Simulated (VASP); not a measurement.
# SnP5 (F-43m) in VASP: further runs

The runs below take SnP5 through single point, relaxation of cell and atoms, with PBE.

Everything below comes from runs of VASP 6.6.1. Logs are shortened: lines on timing, memory, paths and dates and some standing lists are left out, and cuts for length are marked.

### 1 The cell of the first run

Symmetry: F-43m, No. 216, cubic system. Conventional cell: a = 7.580 Å, b = 7.580 Å, c = 7.580 Å, α = 90.00°, β = 90.00°, γ = 90.00°. Within 4.2 Å of Sn (site symmetry -43m) lie 16 P at 3.19 to 3.28 Å. Within 3.2 Å of P (site symmetry 3m) lie 9 P at 2.34 to 3.11 Å and 3 Sn at 3.19 Å. Within 4.1 Å of P (site symmetry -43m) lie 12 P at 3.11 Å and 4 Sn at 3.28 Å.

The cell was generated, and may not be a known phase.

### 2 Single point, PBE

Input file INCAR:

```
SYSTEM = SnP5
ALGO     = Normal         ! electronic algorithm
EDIFF    = 1E-6           ! SCF threshold, eV
ENCUT    = 500            ! plane-wave cutoff, eV
GGA      = PE             ! functional
GGA_COMPAT= .FALSE.      
ISIF     = 2              ! what is computed and relaxed
ISMEAR   = 0              ! smearing method
LASPH    = .TRUE.         ! aspherical terms in the spheres
LCHARG   = .FALSE.        ! write CHGCAR
LREAL    = .FALSE.        ! projectors in reciprocal space
LWAVE    = .FALSE.        ! write WAVECAR
NBANDS   = 28             ! bands
NELM     = 120            ! most SCF steps
PREC     = Accurate       ! precision mode
SIGMA    = 0.1            ! smearing width, eV
```

Input file KPOINTS:

```
k-points
0
G
  4 4 4
  0 0 0
```

Input file POSCAR:

```
SnP5
1.0
    0.0000000000      3.7901521725      3.7901521725
    3.7901521725      0.0000000000      3.7901521725
    3.7901521725      3.7901521725      0.0000000000
Sn P
1 5
Direct
    0.0000000000      0.0000000000      0.0000000000
    0.6092085241      0.1723744277      0.6092085241
    0.2500000000      0.2500000000      0.2500000000
    0.1723744277      0.6092085241      0.6092085241
    0.6092085241      0.6092085241      0.6092085241
    0.6092085241      0.6092085241      0.1723744277
```

Potentials or basis: VASP PAW PBE potentials, release 64 (Sn_d, P).

Command:

```sh
$ cat potpaw_PBE.64/Sn_d/POTCAR potpaw_PBE.64/P/POTCAR > POTCAR
$ mpirun -np 1 vasp_std > vasp.out
```

OUTCAR:

```text
SYSTEM = SnP5
   EDIFF = 1E-6
   ENCUT = 500
   GGA = PE
   ISIF = 2
   ISMEAR = 0
   LASPH = .TRUE.
   LREAL = .FALSE.
   NELM = 120
   PREC = Accurate

 ion  position               nearest neighbor table
   1  0.000  0.000  0.000-   2 3.19   6 3.19   4 3.19   6 3.19   2 3.19   4 3.19   5 3.19   5 3.19
                             5 3.19   2 3.19   4 3.19   6 3.19   3 3.28   3 3.28   3 3.28   3 3.28
   2  0.609  0.172  0.609-   4 2.34   5 2.34   6 2.34   1 3.19   1 3.19   1 3.19
   3  0.250  0.250  0.250-   1 3.28   1 3.28   1 3.28   1 3.28
   4  0.172  0.609  0.609-   2 2.34   5 2.34   6 2.34   1 3.19   1 3.19   1 3.19
   5  0.609  0.609  0.609-   2 2.34   4 2.34   6 2.34   1 3.19   1 3.19   1 3.19
   6  0.609  0.609  0.172-   2 2.34   4 2.34   5 2.34   1 3.19   1 3.19   1 3.19

  LATTYP: Found a face centered cubic cell.
 ALAT       =     7.5803043450

  Lattice vectors:

 A1 = (   0.0000000000,   3.7901521725,   3.7901521725)
 A2 = (   3.7901521725,   0.0000000000,   3.7901521725)
 A3 = (   3.7901521725,   3.7901521725,   0.0000000000)

Analysis of symmetry for initial positions (statically):
=====================================================================
 Subroutine PRICEL returns:
 Original cell was already a primitive cell.

 Routine SETGRP: Setting up the symmetry group for a
 face centered cubic supercell.

 Subroutine GETGRP returns: Found 24 space group operations
 (whereof 24 operations were pure point group operations)
 out of a pool of 48 trial point group operations.

The static configuration has the point symmetry T_d .

Analysis of symmetry for dynamics (positions and initial velocities):
=====================================================================
 Subroutine PRICEL returns:
 Original cell was already a primitive cell.

 Routine SETGRP: Setting up the symmetry group for a
 face centered cubic supercell.

 Subroutine GETGRP returns: Found 24 space group operations
 (whereof 24 operations were pure point group operations)
 out of a pool of 48 trial point group operations.

The dynamic configuration has the point symmetry T_d .

 Subroutine INISYM returns: Found 24 space group operations
 (whereof 24 operations are pure point group operations),
 and found     1 'primitive' translations

----------------------------------------------------------------------------------------

                                     Primitive cell

  volume of cell :     108.8930

  direct lattice vectors                    reciprocal lattice vectors
     0.000000000  3.790152173  3.790152173    -0.131920825  0.131920825  0.131920825
     3.790152173  0.000000000  3.790152173     0.131920825 -0.131920825  0.131920825
     3.790152173  3.790152173  0.000000000     0.131920825  0.131920825 -0.131920825

  length of vectors
     5.360084606  5.360084606  5.360084606     0.228493571  0.228493571  0.228493571

  position of ions in fractional coordinates (direct lattice)
     0.000000000  0.000000000  0.000000000
     0.609208524  0.172374428  0.609208524
     0.250000000  0.250000000  0.250000000
     0.172374428  0.609208524  0.609208524
     0.609208524  0.609208524  0.609208524
     0.609208524  0.609208524  0.172374428

  ion indices of the primitive-cell ions
   primitive index   ion index
                 1           1
                 2           2
                 3           3
                 4           4
                 5           5
                 6           6

----------------------------------------------------------------------------------------

 KPOINTS: k-points

Automatic generation of k-mesh.
 Grid dimensions read from file:
 generate k-points for:    4    4    4

 Generating k-lattice:

  Cartesian coordinates                     Fractional coordinates (reciprocal lattice)
    -0.032980206  0.032980206  0.032980206     0.250000000  0.000000000  0.000000000
     0.032980206 -0.032980206  0.032980206     0.000000000  0.250000000  0.000000000
     0.032980206  0.032980206 -0.032980206     0.000000000  0.000000000  0.250000000

  Length of vectors
     0.057123393  0.057123393  0.057123393

  Shift w.r.t. Gamma in fractional coordinates (k-lattice)
     0.000000000  0.000000000  0.000000000

 Subroutine IBZKPT returns following result:
 ===========================================

 Found      8 irreducible k-points:

 Following reciprocal coordinates:
            Coordinates               Weight
  0.000000  0.000000  0.000000      1.000000
  0.250000  0.000000  0.000000      8.000000
  0.500000  0.000000  0.000000      4.000000
  0.250000  0.250000  0.000000      6.000000
  0.500000  0.250000  0.000000     24.000000
 -0.250000  0.250000  0.000000     12.000000
  0.500000  0.500000  0.000000      3.000000
 -0.250000  0.500000  0.250000      6.000000
   k-points           NKPTS =      8   k-points in BZ     NKDIM =      8   number of bands    NBANDS=     28
   number of dos      NEDOS =    301   number of ions     NIONS =      6
   total plane-waves  NPLWV =  64000
   dimension x,y,z NGX =    40 NGY =   40 NGZ =   40
   dimension x,y,z NGXF=    80 NGYF=   80 NGZF=   80
   ions per type =               1   5
   NGX,Y,Z   is equivalent  to a cutoff of  12.41, 12.41, 12.41 a.u.
   NGXF,Y,Z  is equivalent  to a cutoff of  24.81, 24.81, 24.81 a.u.
 SYSTEM =  SnP5
   PREC   = accura    normal or accurate (medium, high low for compatibility)
   ISTART =      0    job   : 0-new  1-cont  2-samecut
   ICHARG =      2    charge: 1-file 2-atom 10-const
   ISPIN  =      1    spin polarized calculation?
   LNONCOLLINEAR =      F non collinear calculations
   LSORBIT =      F    spin-orbit coupling
   LASPH  =      T    aspherical Exc in radial PAW
   ENCUT  =  500.0 eV  36.75 Ry    6.06 a.u.   9.77  9.77  9.77*2*pi/ulx,y,z
   NELM   =    120;   NELMIN=  2; NELMDL= -5     # of ELM steps
   EDIFF  = 0.1E-05   stopping-criterion for ELM
   LREAL  =      F    real-space projection
   EDIFFG = 0.1E-04   stopping-criterion for IOM
   NSW    =      0    number of steps for IOM
   IBRION =     -1    ionic relax: 0-MD 1-quasi-New 2-CG
   NFREE  =      0    steps in history (QN), initial steepest desc. (CG)
   ISIF   =      2    stress and relaxation
   ISYM   =      2    0-nonsym 1-usesym 2-fastsym
   POTIM  = 0.5000    time-step for ionic-motion
   TEBEG  =    0.0;   TEEND  =   0.0 temperature during run
   PSTRESS=    0.0 pullay stress
   NELECT =      39.0000    total number of electrons
   NUPDOWN=      -1.0000    fix difference up-down
   EMIN   =  10.00;   EMAX   =-10.00  energy-range for DOS
   EFERMI =   0.00;   METHOD = LEGACY
   ISMEAR =     0;   SIGMA  =   0.10  broadening in eV -4-tet -1-fermi 0-gaus
   EFERMI_NEDOS =   21; number of points for ismear=-14 and -15
   IALGO  =     38    algorithm
   IMIX   =      4    mixing-type and parameters
     AMIX     =   0.40;   BMIX     =  1.00
     AMIX_MAG =   1.60;   BMIX_MAG =  1.00
  volume/ion in A,a.u.               =      18.15       122.47
  Fermi-wavevector in a.u.,A,eV,Ry     =   1.162598  2.196992 18.390111  1.351635
  Thomas-Fermi vector in A             =   2.299158
   LORBIT       =      0    0 simple, 1 ext, 2 COOP (PROOUT), +10 PAW based schemes
   GGA     = PE    functional components
   LHFCALC =     F    Hartree Fock is set to
   AEXX    =    0.0000 exact exchange contribution
   IVDW    =     0    specifies the selected vdW correction
   LEPSILON=     F    determine dielectric tensor
   LRPA    =     F    only Hartree local field effects (RPA)
 non-spin polarized calculation
 Gauss-broadening in eV      SIGMA  =   0.10
  energy-cutoff  :      500.00
  volume of cell :      108.89
 maximum number of plane-waves:      2788
   NGX = 19   NGY = 19   NGZ = 19

 number of electron      38.9999999 magnetization

 Free energy of the ion-electron system (eV)
  ---------------------------------------------------
  ext. energy  EPLUGINS =         0.00000000
  ---------------------------------------------------
  free energy    TOTEN  =       -27.06764959 eV

  energy without entropy =      -27.05229387  energy(sigma->0) =      -27.05997173

 E-fermi :   8.3695     XC(G=0): -10.7330

 val. band max:        8.2852183514   @ k =  -0.2500   0.2500   0.0000
 cond. band min:       8.4365883472   @ k =  -0.2500   0.2500   0.0000
 fundamental gap:      0.1513699958
 Fermi energy:         8.3694565501

 k-point     1 :       0.0000    0.0000    0.0000
  band No.  band energies     occupation
      1     -13.6513      2.00000
      2     -13.6513      2.00000
      3     -13.6458      2.00000
      4     -13.6458      2.00000
      5     -13.6458      2.00000
      6      -7.6224      2.00000
[... 20 lines left out ...]
     27      13.7283      0.00000
     28      15.0639      0.00000

 k-point     2 :       0.2500    0.0000    0.0000
  band No.  band energies     occupation
      1     -13.6516      2.00000
      2     -13.6516      2.00000
      3     -13.6459      2.00000
      4     -13.6452      2.00000
      5     -13.6452      2.00000
      6      -7.3815      2.00000
[... 20 lines left out ...]
     27      12.7675      0.00000
     28      14.3244      0.00000

 k-point     3 :       0.5000    0.0000    0.0000
  band No.  band energies     occupation
      1     -13.6520      2.00000
      2     -13.6520      2.00000
      3     -13.6459      2.00000
      4     -13.6444      2.00000
      5     -13.6444      2.00000
      6      -7.0702      2.00000
[... 20 lines left out ...]
     27      11.9430      0.00000
     28      13.1344      0.00000

 k-point     4 :       0.2500    0.2500    0.0000
  band No.  band energies     occupation
      1     -13.6527      2.00000
      2     -13.6508      2.00000
      3     -13.6466      2.00000
      4     -13.6447      2.00000
      5     -13.6447      2.00000
      6      -7.2994      2.00000
[... 20 lines left out ...]
     27      12.4309      0.00000
     28      13.8479      0.00000

 k-point     5 :       0.5000    0.2500    0.0000
  band No.  band energies     occupation
      1     -13.6533      2.00000
      2     -13.6511      2.00000
      3     -13.6462      2.00000
      4     -13.6444      2.00000
      5     -13.6439      2.00000
      6      -6.9820      2.00000
[... 20 lines left out ...]
     27      11.7235      0.00000
     28      12.3633      0.00000

 k-point     6 :      -0.2500    0.2500    0.0000
  band No.  band energies     occupation
      1     -13.6522      2.00000
      2     -13.6518      2.00000
      3     -13.6455      2.00000
      4     -13.6449      2.00000
      5     -13.6445      2.00000
      6      -7.0906      2.00000
[... 20 lines left out ...]
     27      11.8185      0.00000
     28      12.5174      0.00000

 k-point     7 :       0.5000    0.5000    0.0000
  band No.  band energies     occupation
      1     -13.6546      2.00000
      2     -13.6503      2.00000
      3     -13.6473      2.00000
      4     -13.6434      2.00000
      5     -13.6434      2.00000
      6      -6.8746      2.00000
[... 20 lines left out ...]
     27      10.8723      0.00000
     28      12.8411      0.00000

 k-point     8 :      -0.2500    0.5000    0.2500
  band No.  band energies     occupation
      1     -13.6535      2.00000
      2     -13.6511      2.00000
      3     -13.6455      2.00000
      4     -13.6452      2.00000
      5     -13.6434      2.00000
      6      -6.8673      2.00000
[... 20 lines left out ...]
     27      11.5210      0.00000
     28      12.2690      0.00000

------------------------ aborting loop because EDIFF is reached ----------------------------------------

  FORCE on cell =-STRESS in cart. coord.  units (eV):
  Direction    XX          YY          ZZ          XY          YZ          ZX
  --------------------------------------------------------------------------------------
  -------------------------------------------------------------------------------------
  Total        0.0029966      0.0029966      0.0029966      0.0000000      0.0000000      0.0000000
  in kB        0.0440904      0.0440904      0.0440904      0.0000000      0.0000000      0.0000000
  external PRESSURE =       0.0440904 kB  Pullay stress =       0.0000000 kB

 VOLUME and BASIS-vectors are now :
 -----------------------------------------------------------------------------
  energy-cutoff  :      500.00
  volume of cell :      108.89
      direct lattice vectors                 reciprocal lattice vectors
     0.000000000  3.790152173  3.790152173    -0.131920825  0.131920825  0.131920825
     3.790152173  0.000000000  3.790152173     0.131920825 -0.131920825  0.131920825
     3.790152173  3.790152173  0.000000000     0.131920825  0.131920825 -0.131920825

 POSITION                                       TOTAL-FORCE (eV/Angst)
 -----------------------------------------------------------------------------------
      0.00000      0.00000      0.00000         0.000000      0.000000      0.000000
      2.96232      4.61799      2.96232         0.023447     -0.023447      0.023447
      1.89508      1.89508      1.89508         0.000000      0.000000      0.000000
      4.61799      2.96232      2.96232        -0.023447      0.023447      0.023447
      4.61799      4.61799      4.61799        -0.023447     -0.023447     -0.023447
      2.96232      2.96232      4.61799         0.023447      0.023447     -0.023447
 -----------------------------------------------------------------------------------
    total drift:                               -0.000000     -0.000000     -0.000000

  FREE ENERGIE OF THE ION-ELECTRON SYSTEM (eV)
  ---------------------------------------------------
  free  energy   TOTEN  =       -27.0676495925 eV

  energy  without entropy=      -27.0522938680  energy(sigma->0) =      -27.05997173
```

Wall time 50 s (1 thread of Oxide Virtual Turin-like, shared host); peak memory 0.2 GiB.

Results:

* Free energy: -27.0676 eV
* Pressure: 0.0 GPa
* Largest force: 0.041 eV/Å
* Band gap on the k mesh: zero (an odd number of electrons rules out a gap without spin polarisation)

Forces in eV/Å, atoms in the order of the input:
```
Sn   0.000  0.000  0.000
P    0.023 -0.023  0.023
P    0.000  0.000  0.000
P   -0.023  0.023  0.023
P   -0.023 -0.023 -0.023
P    0.023  0.023 -0.023
```

Levels at points of the mesh, in eV from the Fermi level:
```csv
k point,band 18,band 19,band 20,band 21,band 22,band 23
"(0.00, 0.00, 0.00)",-2.31,-2.31,-2.31,2.36,2.36,2.36
"(0.50, 0.00, 0.00)",-1.67,-1.67,-0.40,1.15,1.42,1.42
"(0.50, 0.50, 0.00)",-2.00,-1.13,-0.39,-0.12,0.32,0.95
```

Caveat: spin-orbit coupling is left out, which moves the levels of the heavy elements; an odd number of electrons without spin polarisation forces a metal; a magnetic or distorted state may lie lower.

### 3 Single point, PBE

This run uses another cell than the first one, of 21.49 Å³/atom.

Input file INCAR:

```
PREC = Accurate
ENCUT = 500
EDIFF = 1E-6
ISMEAR = 0
SIGMA = 0.1
LREAL = F
LASPH = T
NELM = 120
ALGO = Normal
ISIF = 2
LWAVE = F
LCHARG = F
GGA = PE
NBANDS = 28
GGA_COMPAT = F
```

Input file KPOINTS:

```
regular mesh
0
Gamma
  4 4 4
```

Input file POSCAR:

```
SnP5
1.0
    0.0000000000      4.0100521500      4.0100521500
    4.0100521500      0.0000000000      4.0100521500
    4.0100521500      4.0100521500      0.0000000000
Sn P
1 5
Direct
    0.0000000000      0.0000000000      0.0000000000
    0.6247520300      0.1257439000      0.6247520300
    0.2500000000      0.2500000000      0.2500000000
    0.1257439000      0.6247520300      0.6247520300
    0.6247520300      0.6247520300      0.6247520300
    0.6247520300      0.6247520300      0.1257439000
```

Potentials or basis: VASP PAW PBE potentials, release 64 (Sn_d, P).

Command:

```sh
$ cat potpaw_PBE.64/Sn_d/POTCAR potpaw_PBE.64/P/POTCAR > POTCAR
$ mpirun -np 1 vasp_std > vasp.out
```

It took 44 s on 1 thread of Oxide Virtual Turin-like, shared host; peak memory 0.22 GiB.

It converged, with:

```
Free energy            : -25.5885 eV
Pressure               : -12.1 GPa
Largest force          : 0.064 eV/Å
Band gap on the k mesh : zero (an odd number of electrons rules out a gap without spin polarisation)
```

Forces in eV/Å, atoms in the order of the input:
```
Sn   0.000  0.000  0.000
P    0.037 -0.037  0.037
P    0.000  0.000  0.000
P   -0.037  0.037  0.037
P   -0.037 -0.037 -0.037
P    0.037  0.037 -0.037
```

Levels at points of the mesh, in eV from the Fermi level:
| k point | band 18 | band 19 | band 20 | band 21 | band 22 | band 23 |
| --- | --- | --- | --- | --- | --- | --- |
| (0.00, 0.00, 0.00) | -1.85 | -1.85 | -1.85 | 2.45 | 2.45 | 2.45 |
| (0.50, 0.00, 0.00) | -1.41 | -1.41 | -0.26 | -0.06 | 0.96 | 0.96 |
| (0.50, 0.50, 0.00) | -0.94 | -0.94 | -0.82 | -0.63 | 0.16 | 0.70 |

Caveat: the cell stands under tension; spin-orbit coupling is left out, which moves the levels of the heavy elements; an odd number of electrons without spin polarisation forces a metal; a magnetic or distorted state may lie lower.

[end of part 1 of 2]

The gap in the log of VASP goes by the Fermi energy; the results here count the filled bands.